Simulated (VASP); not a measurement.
# Mo2W (I4/mmm) in VASP: notebook

Runs on Mo2W. Level: PBE. Tasks: single point.

Program: VASP 6.6.1. These are calculated values, not measurements. Logs are shortened: lines on timing, memory, paths and dates and some standing lists are left out, and cuts for length are marked.

### Step 1. The cell of the first run

The structure is tetragonal, space group I4/mmm (No. 139). Conventional cell: a = 3.168 Å, b = 3.168 Å, c = 9.508 Å, α = 90.00°, β = 90.00°, γ = 90.00°. Within 3.6 Å of Mo (site symmetry 4mm) lie 9 Mo at 2.74 to 3.17 Å and 5 W at 2.74 to 3.17 Å. Within 3.6 Å of W (site symmetry 4/mmm) lie 10 Mo at 2.74 to 3.17 Å and 4 W at 3.17 Å.

### Step 2. Single point, PBE

INCAR

```
  PREC = Accurate
  ENCUT = 520
  EDIFF = 1E-7
  ISMEAR = 0
  SIGMA = 0.2
  LREAL = F
  LASPH = T
  NELM = 100
  ALGO = Fast
  ISIF = 2
  LWAVE = F
  LCHARG = F
  GGA = PE
  NBANDS = 51
```

KPOINTS

```
Automatic mesh
0
Gamma
  8 8 4
```

POSCAR

```
Mo2W
1.0
   -3.1679922994      0.0000000000      0.0000000000
    1.5839961497      1.5839961497     -4.7538970086
    0.0000000000     -6.3359845987      0.0000000000
Mo W
4 2
Direct
    0.6666861868      0.3333723736      0.8333430934
    0.6666861868      0.3333723736      0.3333430934
    0.3333138132      0.6666276264      0.6666569066
    0.3333138132      0.6666276264      0.1666569066
    1.0000000000      0.0000000000      0.5000000000
    0.0000000000      0.0000000000      0.0000000000
```

Potentials or basis: VASP PAW PBE potentials, release 64 (Mo_sv, W_sv).

On the command line:

```sh
$ cat potpaw_PBE.64/Mo_sv/POTCAR potpaw_PBE.64/W_sv/POTCAR > POTCAR
$ mpirun -np 1 vasp_std > vasp.out
```

OUTCAR:

```text
PREC = Accurate
   ENCUT = 520
   EDIFF = 1E-7
   ISMEAR = 0
   LREAL = F
   LASPH = T
   NELM = 100
   ISIF = 2
   GGA = PE

 ion  position               nearest neighbor table
   1  0.667  0.333  0.833-   4 2.74   4 2.74   3 2.74   3 2.74   5 2.74   5 2.74   6 2.74   6 2.74
                             2 3.17   2 3.17   6 3.17   3 3.17
   2  0.667  0.333  0.333-   3 2.74   3 2.74   4 2.74   4 2.74   6 2.74   6 2.74   5 2.74   5 2.74
                             1 3.17   1 3.17   5 3.17   4 3.17
   3  0.333  0.667  0.667-   2 2.74   2 2.74   1 2.74   1 2.74   6 2.74   6 2.74   5 2.74   5 2.74
                             4 3.17   4 3.17   5 3.17   1 3.17
   4  0.333  0.667  0.167-   1 2.74   1 2.74   2 2.74   2 2.74   5 2.74   5 2.74   6 2.74   6 2.74
                             3 3.17   3 3.17   6 3.17   2 3.17
   5  0.000  0.000  0.500-   1 2.74   1 2.74   4 2.74   4 2.74   3 2.74   2 2.74   3 2.74   2 2.74
                             6 3.17   6 3.17   3 3.17   2 3.17
   6  0.000  0.000  0.000-   2 2.74   2 2.74   3 2.74   3 2.74   1 2.74   4 2.74   1 2.74   4 2.74
                             5 3.17   5 3.17   4 3.17   1 3.17

  LATTYP: Found a base centered monoclinic cell.
 ALAT       =    10.0216925857
 B/A-ratio  =     0.3161134980
 C/A-ratio  =     0.6322269960
 COS(beta)  =    -0.3161134980

  Lattice vectors:

 A1 = (  -1.5839961497,   1.5839961497,  -4.7538970086)
 A2 = (   1.5839961497,   1.5839961497,  -4.7538970086)
 A3 = (   0.0000000000,  -6.3359845987,   0.0000000000)

Analysis of symmetry for initial positions (statically):
=====================================================================
 Subroutine PRICEL returns following result:

  LATTYP: Found a body centered tetragonal cell.
 ALAT       =     3.1679922994
 C/A-ratio  =     3.0012049016

  Lattice vectors:

 A1 = (  -1.5839961497,   1.5839961497,  -4.7538970086)
 A2 = (   1.5839961497,  -1.5839961496,  -4.7538970086)
 A3 = (  -1.5839961497,  -1.5839961497,   4.7538970086)

   2 primitive cells build up your supercell.

 Routine SETGRP: Setting up the symmetry group for a
 base centered monoclinic supercell.

 Subroutine GETGRP returns: Found  4 space group operations
 (whereof  4 operations were pure point group operations)
 out of a pool of  4 trial point group operations.

The static configuration has the point symmetry C_2h.

Analysis of symmetry for dynamics (positions and initial velocities):
=====================================================================
 Subroutine PRICEL returns following result:

  LATTYP: Found a body centered tetragonal cell.
 ALAT       =     3.1679922994
 C/A-ratio  =     3.0012049016

  Lattice vectors:

 A1 = (  -1.5839961497,   1.5839961497,  -4.7538970086)
 A2 = (   1.5839961497,  -1.5839961496,  -4.7538970086)
 A3 = (  -1.5839961497,  -1.5839961497,   4.7538970086)

   2 primitive cells build up your supercell.

 Routine SETGRP: Setting up the symmetry group for a
 base centered monoclinic supercell.

 Subroutine GETGRP returns: Found  4 space group operations
 (whereof  4 operations were pure point group operations)
 out of a pool of  4 trial point group operations.

The dynamic configuration has the point symmetry C_2h.

 Subroutine INISYM returns: Found  4 space group operations
 (whereof  4 operations are pure point group operations),
 and found     2 'primitive' translations

----------------------------------------------------------------------------------------

                                     Primitive cell

  volume of cell :      47.7109

  direct lattice vectors                    reciprocal lattice vectors
    -1.583996150  1.583996150 -4.753897009    -0.315657333  0.000000000 -0.105176868
     1.583996150 -1.583996150 -4.753897009     0.000000000 -0.315657333 -0.105176868
    -1.583996150 -1.583996150  4.753897009    -0.315657333 -0.315657333 -0.000000000

  length of vectors
[... 37 lines left out ...]
|           W    W   A  A   R    R  NN   N  II  NN   N  G    G  !!!           |
|           W    W  A    A  R    R  N N  N  II  N N  N  G       !!!           |
|           W WW W  AAAAAA  RRRRR   N  N N  II  N  N N  G  GGG   !            |
|           WW  WW  A    A  R   R   N   NN  II  N   NN  G    G                |
|           W    W  A    A  R    R  N    N  II  N    N   GGGG   !!!           |
|                                                                             |
|     Your reciprocal lattice and k-lattice belong to different lattice       |
|     classes:                                                                |
|                                                                             |
|        The reciprocal lattice is base-centered monoclinic,                  |
|        whereas your k-lattice is body-centered tetragonal.                  |
|                                                                             |
|     Results are often still useful ...                                      |
|                                                                             |
 -----------------------------------------------------------------------------

 Subroutine IBZKPT returns following result:
 ===========================================

 Found     78 irreducible k-points:

 Following reciprocal coordinates:
            Coordinates               Weight
  0.000000  0.000000  0.000000      1.000000
  0.125000  0.000000  0.000000      4.000000
  0.250000  0.000000  0.000000      4.000000
  0.375000 -0.000000  0.000000      4.000000
  0.500000  0.000000  0.000000      2.000000
  0.000000  0.125000  0.000000      2.000000
[... 16 lines left out ...]
  0.125000 -0.000000  0.250000      4.000000
  0.250000 -0.000000  0.250000      4.000000
 [... further k-points ...]
   k-points           NKPTS =     78   k-points in BZ     NKDIM =     78   number of bands    NBANDS=     51
   number of dos      NEDOS =    301   number of ions     NIONS =      6
   total plane-waves  NPLWV =  46080
   dimension x,y,z NGX =    24 NGY =   40 NGZ =   48
   dimension x,y,z NGXF=    48 NGYF=   80 NGZF=   96
   ions per type =               4   2
   NGX,Y,Z   is equivalent  to a cutoff of  12.59, 12.65, 12.59 a.u.
   NGXF,Y,Z  is equivalent  to a cutoff of  25.19, 25.31, 25.19 a.u.
 SYSTEM =  unknown system
   PREC   = accura    normal or accurate (medium, high low for compatibility)
   ISTART =      0    job   : 0-new  1-cont  2-samecut
   ICHARG =      2    charge: 1-file 2-atom 10-const
   ISPIN  =      1    spin polarized calculation?
   LNONCOLLINEAR =      F non collinear calculations
   LSORBIT =      F    spin-orbit coupling
   LASPH  =      T    aspherical Exc in radial PAW
   ENCUT  =  520.0 eV  38.22 Ry    6.18 a.u.   5.89  9.77 11.78*2*pi/ulx,y,z
   NELM   =    100;   NELMIN=  2; NELMDL= -5     # of ELM steps
   EDIFF  = 0.1E-06   stopping-criterion for ELM
   LREAL  =      F    real-space projection
   EDIFFG = 0.1E-05   stopping-criterion for IOM
   NSW    =      0    number of steps for IOM
   IBRION =     -1    ionic relax: 0-MD 1-quasi-New 2-CG
   NFREE  =      0    steps in history (QN), initial steepest desc. (CG)
   ISIF   =      2    stress and relaxation
   ISYM   =      2    0-nonsym 1-usesym 2-fastsym
   POTIM  = 0.5000    time-step for ionic-motion
   TEBEG  =    0.0;   TEEND  =   0.0 temperature during run
   PSTRESS=    0.0 pullay stress
   NELECT =      84.0000    total number of electrons
   NUPDOWN=      -1.0000    fix difference up-down
   EMIN   =  10.00;   EMAX   =-10.00  energy-range for DOS
   EFERMI =   0.00;   METHOD = LEGACY
   ISMEAR =     0;   SIGMA  =   0.20  broadening in eV -4-tet -1-fermi 0-gaus
   EFERMI_NEDOS =   21; number of points for ismear=-14 and -15
   IALGO  =     68    algorithm
   IMIX   =      4    mixing-type and parameters
     AMIX     =   0.40;   BMIX     =  1.00
     AMIX_MAG =   1.60;   BMIX_MAG =  1.00
  volume/ion in A,a.u.               =      15.90       107.32
  Fermi-wavevector in a.u.,A,eV,Ry     =   1.568984  2.964950 33.493621  2.461712
  Thomas-Fermi vector in A             =   2.670934
   LORBIT       =      0    0 simple, 1 ext, 2 COOP (PROOUT), +10 PAW based schemes
   GGA     = PE    functional components
   LHFCALC =     F    Hartree Fock is set to
   AEXX    =    0.0000 exact exchange contribution
   IVDW    =     0    specifies the selected vdW correction
   LEPSILON=     F    determine dielectric tensor
   LRPA    =     F    only Hartree local field effects (RPA)
 non-spin polarized calculation
 RMM-DIIS sequential band-by-band and
 Gauss-broadening in eV      SIGMA  =   0.20
  energy-cutoff  :      520.00
  volume of cell :       95.42
 maximum number of plane-waves:      2604
   NGX = 11   NGY = 19   NGZ = 23

 number of electron      84.0000005 magnetization

 Free energy of the ion-electron system (eV)
  ---------------------------------------------------
  ext. energy  EPLUGINS =         0.00000000
  ---------------------------------------------------
  free energy    TOTEN  =       -69.68992104 eV

  energy without entropy =      -69.60973086  energy(sigma->0) =      -69.64982595

 E-fermi :  12.0249     XC(G=0): -13.4065

 val. band max:       12.0199828317   @ k =   0.0000  -0.2500   0.2500
 cond. band min:      12.0473953086   @ k =   0.0000   0.5000   0.2500
 fundamental gap:      0.0274124770
 Fermi energy:        12.0249497619

 k-point     1 :       0.0000    0.0000    0.0000
  band No.  band energies     occupation
      1     -62.1449      2.00000
      2     -62.1357      2.00000
      3     -49.1415      2.00000
      4     -49.0193      2.00000
      5     -49.0090      2.00000
      6     -48.9227      2.00000
[... 1285 lines left out ...]
     50      14.1742      0.00000
     51      14.4557      0.00000

 [... further k-points ...]

------------------------ aborting loop because EDIFF is reached ----------------------------------------

  FORCE on cell =-STRESS in cart. coord.  units (eV):
  Direction    XX          YY          ZZ          XY          YZ          ZX
  --------------------------------------------------------------------------------------
  -------------------------------------------------------------------------------------
  Total        0.6490365      0.6490375      0.0776300      0.0000000     -0.0000329      0.0000000
  in kB       10.8976213     10.8976377      1.3034437      0.0000000     -0.0005532      0.0000000
  external PRESSURE =       7.6995676 kB  Pullay stress =       0.0000000 kB

 VOLUME and BASIS-vectors are now :
 -----------------------------------------------------------------------------
  energy-cutoff  :      520.00
  volume of cell :       95.42
      direct lattice vectors                 reciprocal lattice vectors
    -3.167992299  0.000000000  0.000000000    -0.315657333  0.000000000 -0.105176868
     1.583996150  1.583996150 -4.753897009     0.000000000  0.000000000 -0.210353737
     0.000000000 -6.335984599  0.000000000     0.000000000 -0.157828666 -0.052588434

 POSITION                                       TOTAL-FORCE (eV/Angst)
 -----------------------------------------------------------------------------------
     -1.58400     -4.75199     -1.58482         0.000000     -0.000018      0.010288
     -1.58400     -1.58400     -1.58482         0.000000     -0.000018      0.010288
      0.00000     -3.16799     -3.16908         0.000000      0.000018     -0.010288
      0.00000      0.00000     -3.16908         0.000000      0.000018     -0.010288
      0.00000     -3.16799      0.00000        -0.000000      0.000000      0.000000
      0.00000      0.00000      0.00000         0.000000     -0.000000      0.000000
 -----------------------------------------------------------------------------------
    total drift:                               -0.000000     -0.000000      0.000000

  FREE ENERGIE OF THE ION-ELECTRON SYSTEM (eV)
  ---------------------------------------------------
  free  energy   TOTEN  =       -69.6899210417 eV

  energy  without entropy=      -69.6097308589  energy(sigma->0) =      -69.64982595
```

Run time: 11 min. Hardware: 1 thread of AMD EPYC 7R13, shared host; peak memory 0.41 GiB.

What came out:

```
Free energy            : -69.6899 eV
Pressure               : 0.8 GPa
Largest force          : 0.010 eV/Å
Band gap on the k mesh : zero (bands 42 and 43 overlap by 1.71 eV)
```

Forces in eV/Å, atoms in the order of the input:
```
Mo   0.000  0.000  0.010
Mo   0.000  0.000  0.010
Mo   0.000  0.000 -0.010
Mo   0.000  0.000 -0.010
W    0.000  0.000  0.000
W    0.000  0.000  0.000
```

Stress tensor (GPa, compression positive):
```
1.09 0.00 0.00
0.00 1.09 0.00
0.00 0.00 0.13
```

Caveat: spin-orbit coupling is left out, which moves the levels of the heavy elements.

### Step 3. Single point, PBE

INCAR

```
SYSTEM = Mo2W
PREC     = Accurate       ! precision mode
ENCUT    = 520            ! plane-wave cutoff, eV
EDIFF    = 1E-7           ! SCF threshold, eV
ISMEAR   = 0              ! smearing method
SIGMA    = 0.1            ! smearing width, eV
LREAL    = .False.        ! projectors in reciprocal space
LASPH    = .True.         ! aspherical terms in the spheres
NELM     = 60             ! most SCF steps
ALGO     = Fast           ! electronic algorithm
ISIF     = 2              ! what is computed and relaxed
LWAVE    = .False.        ! write WAVECAR
LCHARG   = .True.         ! write CHGCAR
GGA      = PE             ! functional
LELF     = .True.         ! ELF
LVHAR    = .True.       
NBANDS   = 28             ! bands
```

KPOINTS

```
Automatic mesh
0
Gamma
  16 16 16
  0 0 0
```

POSCAR

```
Mo2W
1.0
   -1.5839961497      1.5839961497      4.7538970086
    1.5839961497     -1.5839961497      4.7538970086
    1.5839961497      1.5839961497     -4.7538970086
Mo W
2 1
Direct
    0.3333138132      0.3333138132      0.0000000000
    0.6666861868      0.6666861868      0.0000000000
    0.0000000000      0.0000000000      0.0000000000
```

Potentials or basis: VASP PAW PBE potentials, release 64 (Mo_sv, W_sv).

On the command line:

```sh
$ cat potpaw_PBE.64/Mo_sv/POTCAR potpaw_PBE.64/W_sv/POTCAR > POTCAR
$ mpirun -np 1 vasp_std > vasp.out
```

OUTCAR:

```text
SYSTEM = Mo2W
   PREC = Accurate
   ENCUT = 520
   EDIFF = 1E-7
   ISMEAR = 0
   LREAL = .False.
   LASPH = .True.
   NELM = 60
   ISIF = 2
   GGA = PE

 ion  position               nearest neighbor table
   1  0.333  0.333  0.000-   2 2.74   2 2.74   2 2.74   2 2.74   3 2.74   3 2.74   3 2.74   3 2.74
                             3 3.17   2 3.17
   2  0.667  0.667  0.000-   1 2.74   1 2.74   1 2.74   1 2.74   3 2.74   3 2.74   3 2.74   3 2.74
                             3 3.17   1 3.17
   3  0.000  0.000  0.000-   2 2.74   2 2.74   2 2.74   1 2.74   2 2.74   1 2.74   1 2.74   1 2.74
                             1 3.17   2 3.17

[... 944 lines left out ...]
  --------------------------------------------------------------------------------------
  -------------------------------------------------------------------------------------
  Total        0.1476600      0.1476600      0.1459680      0.0000000      0.0000000      0.0000000
  in kB        4.9585576      4.9585576      4.9017385      0.0000000      0.0000000      0.0000000
  external PRESSURE =       4.9396179 kB  Pullay stress =       0.0000000 kB

 VOLUME and BASIS-vectors are now :
 -----------------------------------------------------------------------------
  energy-cutoff  :      520.00
  volume of cell :       47.71
      direct lattice vectors                 reciprocal lattice vectors
    -1.583996150  1.583996150  4.753897009     0.000000000  0.315657333  0.105176868
     1.583996150 -1.583996150  4.753897009     0.315657333  0.000000000  0.105176868
     1.583996150  1.583996150 -4.753897009     0.315657333  0.315657333  0.000000000

 POSITION                                       TOTAL-FORCE (eV/Angst)
 -----------------------------------------------------------------------------------
      0.00000      0.00000      3.16908         0.000000      0.000000     -0.010244
      0.00000      0.00000      6.33871        -0.000000     -0.000000      0.010244
      0.00000      0.00000      0.00000        -0.000000     -0.000000     -0.000000
 -----------------------------------------------------------------------------------
    total drift:                               -0.000000      0.000000     -0.000000

  FREE ENERGIE OF THE ION-ELECTRON SYSTEM (eV)
  ---------------------------------------------------
  free  energy   TOTEN  =       -34.8439900350 eV

  energy  without entropy=      -34.8358275139  energy(sigma->0) =      -34.83990877
```

It took 27 min on 1 thread of AMD EPYC 7R13, shared host; peak memory 0.57 GiB.

Results:

- Free energy: -34.8440 eV
- Pressure: 0.5 GPa
- Largest force: 0.010 eV/Å
- Band gap on the k mesh: zero (bands 21 and 22 overlap by 2.38 eV)

Forces in eV/Å, atoms in the order of the input:
```
Mo   0.000  0.000 -0.010
Mo   0.000  0.000  0.010
W    0.000  0.000  0.000
```

Caveat: spin-orbit coupling is left out, which moves the levels of the heavy elements.

The gap in the log of VASP goes by the Fermi energy; the results here count the filled bands.